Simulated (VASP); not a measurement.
# ZrC (r.b) (Fm-3m) in VASP: a series of runs, part 2 of 2

VASP 6.6.1.

## (3) Relaxation of cell and atoms, r2SCAN+rVV10

This run uses another cell than the first one, of 12.73 Å³/atom, 0.979 times its volume.

Input file POSCAR:

```
ZrC
1.0
    0.0000000000      2.3350000000      2.3350000000
    2.3350000000      0.0000000000      2.3350000000
    2.3350000000      2.3350000000      0.0000000000
Zr C
1 1
Direct
    0.0000000000      0.0000000000      0.0000000000
    0.5000000000      0.5000000000      0.5000000000
```

Input file INCAR.step1:

```
  PREC = Accurate
  ENCUT = 600
  ISMEAR = 0
  SIGMA = 0.1
  LREAL = F
  LASPH = T
  NELM = 100
  GGA = PE
  ALGO = Normal
  EDIFF = 1E-4
  LWAVE = T
  LCHARG = F
```

Input file INCAR.step2:

```
  PREC = Accurate
  ENCUT = 600
  EDIFF = 1E-6
  ISMEAR = 0
  SIGMA = 0.1
  LREAL = F
  LASPH = T
  NELM = 100
  ALGO = Normal
  ISIF = 3
  LWAVE = F
  LCHARG = F
  METAGGA = R2SCAN
  LMIXTAU = T
  LUSE_VDW = T
  IVDW_NL = 2
  BPARAM = 11.95
  CPARAM = 0.0093
  IBRION = 2
  NSW = 100
  EDIFFG = -0.002
  ISTART = 1
```

Input file KPOINTS:

```
Automatic mesh
0
Gamma
  16 16 16
```

Potentials or basis: VASP PAW PBE potentials, release 64 (Zr_sv, C).

Launch:

```console
> cat potpaw_PBE.64/Zr_sv/POTCAR potpaw_PBE.64/C/POTCAR > POTCAR
> cp INCAR.step1 INCAR
> mpirun -np 1 vasp_std > vasp.out
> cp INCAR.step2 INCAR
> mpirun -np 1 vasp_std > vasp.out
```

Wall time 6.6 min (1 thread of Intel Xeon 6975P-C (Granite Rapids), shared host); peak memory 0.31 GiB.

It converged, with:

- Free energy: -34.4881 eV
- Relaxed volume: 13.02 Å³/atom
- Relaxed cell: a = 3.327 Å, b = 3.327 Å, c = 3.327 Å, α = 60.00°, β = 60.00°, γ = 60.00°
- Space group after relaxing (to 0.05 Å): Fm-3m (No. 225)
- Energy gained by relaxing: 4.9 meV/atom
- Ionic steps: 4
- Pressure after relaxing: 0.0 GPa
- Band gap on the k mesh: zero (band 8 reaches 10.53 eV, above the bottom of band 9 at 9.20 eV)

Step by step:
```csv
step,energy change (eV),largest force (eV/Å),pressure (GPa),volume (Å³)
1,0.0000,0.0000,5.50,25.46
2,0.0197,0.0000,-8.57,27.11
3,-0.0098,0.0000,-0.06,26.05
4,-0.0098,0.0000,0.02,26.04
```

Final structure:
```
Zr C
1.0
     0.00000    2.35246    2.35246
     2.35246    0.00000    2.35246
     2.35246    2.35246    0.00000
Zr C
1 1
Direct
  0.00000 0.00000 0.00000
  0.50000 0.50000 0.50000
```

Levels at points of the mesh, in eV from the Fermi level:
| k point | band 5 | band 6 | band 7 | band 8 | band 9 | band 10 | band 11 | band 12 |
| --- | --- | --- | --- | --- | --- | --- | --- | --- |
| (0.00, 0.00, 0.00) | -12.04 | 0.92 | 0.92 | 0.92 | 1.31 | 1.31 | 1.31 | 2.96 |
| (0.50, 0.00, 0.00) | -8.93 | -5.48 | -3.10 | -3.10 | 4.80 | 4.80 | 5.70 | 6.93 |
| (0.50, 0.50, 0.00) | -10.89 | -2.22 | -1.64 | 0.00 | 0.00 | 4.62 | 5.97 | 5.97 |

Caveat: the PAW data sets were made with another functional, which shifts forces and pressure a little.

## (4) Single point, r2SCAN+rVV10

Input file POSCAR:

```
ZrC
1.0
    0.0000000000      2.3516566508      2.3516566508
    2.3516566508      0.0000000000      2.3516566508
    2.3516566508      2.3516566508      0.0000000000
Zr C
1 1
Direct
    0.0000000000      0.0000000000      0.0000000000
    0.5000000000      0.5000000000      0.5000000000
```

Input file INCAR.step1:

```
SYSTEM = ZrC
ALGO = Normal
EDIFF = 1E-4
ENCUT = 520
GGA = PE
ISMEAR = 0
LASPH = .TRUE.
LCHARG = .FALSE.
LREAL = .FALSE.
LWAVE = .TRUE.
NBANDS = 15
NELM = 100
PREC = Accurate
SIGMA = 0.1
```

Input file INCAR.step2:

```
SYSTEM = ZrC
ALGO = Normal
BPARAM = 11.95
CPARAM = 0.0093
EDIFF = 1E-6
ENCUT = 520
ISIF = 2
ISMEAR = 0
ISTART = 1
IVDW_NL = 2
LASPH = .TRUE.
LCHARG = .TRUE.
LELF = .TRUE.
LMIXTAU = .TRUE.
LREAL = .FALSE.
LUSE_VDW = .TRUE.
LVHAR = .TRUE.
LWAVE = .FALSE.
METAGGA = R2SCAN
NBANDS = 15
NELM = 100
PREC = Accurate
SIGMA = 0.1
```

Input file KPOINTS:

```
k-points
0
G
  16 16 16
  0 0 0
```

Potentials or basis: VASP PAW PBE potentials, release 64 (Zr_sv, C).

Launch:

```console
> cat potpaw_PBE.64/Zr_sv/POTCAR potpaw_PBE.64/C/POTCAR > POTCAR
> cp INCAR.step1 INCAR
> mpirun -np 1 vasp_std > vasp.out
> cp INCAR.step2 INCAR
> mpirun -np 1 vasp_std > vasp.out
```

OUTCAR:

```text
SYSTEM = ZrC
   BPARAM = 11.95
   EDIFF = 1E-6
   ENCUT = 520
   ISIF = 2
   ISMEAR = 0
   ISTART = 1
   IVDW_NL = 2
   LASPH = .TRUE.
   LREAL = .FALSE.
   METAGGA = R2SCAN
   NELM = 100
   PREC = Accurate

 ion  position               nearest neighbor table
   1  0.000  0.000  0.000-   2 2.35   2 2.35   2 2.35   2 2.35   2 2.35   2 2.35
   2  0.500  0.500  0.500-   1 2.35   1 2.35   1 2.35   1 2.35   1 2.35   1 2.35

  LATTYP: Found a face centered cubic cell.
 ALAT       =     4.7033133016

  Lattice vectors:

 A1 = (   0.0000000000,   2.3516566508,   2.3516566508)
[... 614 lines left out ...]
     12      13.2358      0.00000
     13      14.1238      0.00000
     14      18.0544      0.00000
     15      21.3530      0.00000

 [... further k-points ...]
[... 5 lines left out ...]
  --------------------------------------------------------------------------------------
  -------------------------------------------------------------------------------------
  Total        0.0629855      0.0629855      0.0629855      0.0000000     -0.0000000     -0.0000000
  in kB        3.8797139      3.8797139      3.8797139      0.0000000     -0.0000000     -0.0000000
  external PRESSURE =       3.8797139 kB  Pullay stress =       0.0000000 kB

 VOLUME and BASIS-vectors are now :
 -----------------------------------------------------------------------------
  energy-cutoff  :      520.00
  volume of cell :       26.01
      direct lattice vectors                 reciprocal lattice vectors
     0.000000000  2.351656651  2.351656651    -0.212616072  0.212616072  0.212616072
     2.351656651  0.000000000  2.351656651     0.212616072 -0.212616072  0.212616072
     2.351656651  2.351656651  0.000000000     0.212616072  0.212616072 -0.212616072

 POSITION                                       TOTAL-FORCE (eV/Angst)
 -----------------------------------------------------------------------------------
      0.00000      0.00000      0.00000         0.000000      0.000000     -0.000000
      2.35166      2.35166      2.35166         0.000000     -0.000000      0.000000
 -----------------------------------------------------------------------------------
    total drift:                                0.000000      0.000000      0.000000

  FREE ENERGIE OF THE ION-ELECTRON SYSTEM (eV)
  ---------------------------------------------------
  free  energy   TOTEN  =       -34.4888631124 eV

  energy  without entropy=      -34.4871031629  energy(sigma->0) =      -34.48798314
```

Wall time 2.3 min (1 thread of Intel Xeon 6975P-C (Granite Rapids), shared host); peak memory 0.3 GiB.

Results:

| Item | Value |
| --- | --- |
| Free energy | -34.4889 eV |
| Pressure | 0.4 GPa |
| Band gap on the k mesh | zero (band 8 reaches 10.54 eV, above the bottom of band 9 at 9.21 eV) |

Levels at points of the mesh, in eV from the Fermi level:
| k point | band 5 | band 6 | band 7 | band 8 | band 9 | band 10 | band 11 | band 12 |
| --- | --- | --- | --- | --- | --- | --- | --- | --- |
| (0.00, 0.00, 0.00) | -12.04 | 0.92 | 0.92 | 0.92 | 1.31 | 1.31 | 1.31 | 2.96 |
| (0.50, 0.00, 0.00) | -8.93 | -5.48 | -3.10 | -3.10 | 4.81 | 4.81 | 5.71 | 6.94 |
| (0.50, 0.50, 0.00) | -10.90 | -2.22 | -1.64 | 0.00 | 0.00 | 4.62 | 5.98 | 5.98 |

Caveat: the PAW data sets were made with another functional, which shifts forces and pressure a little.
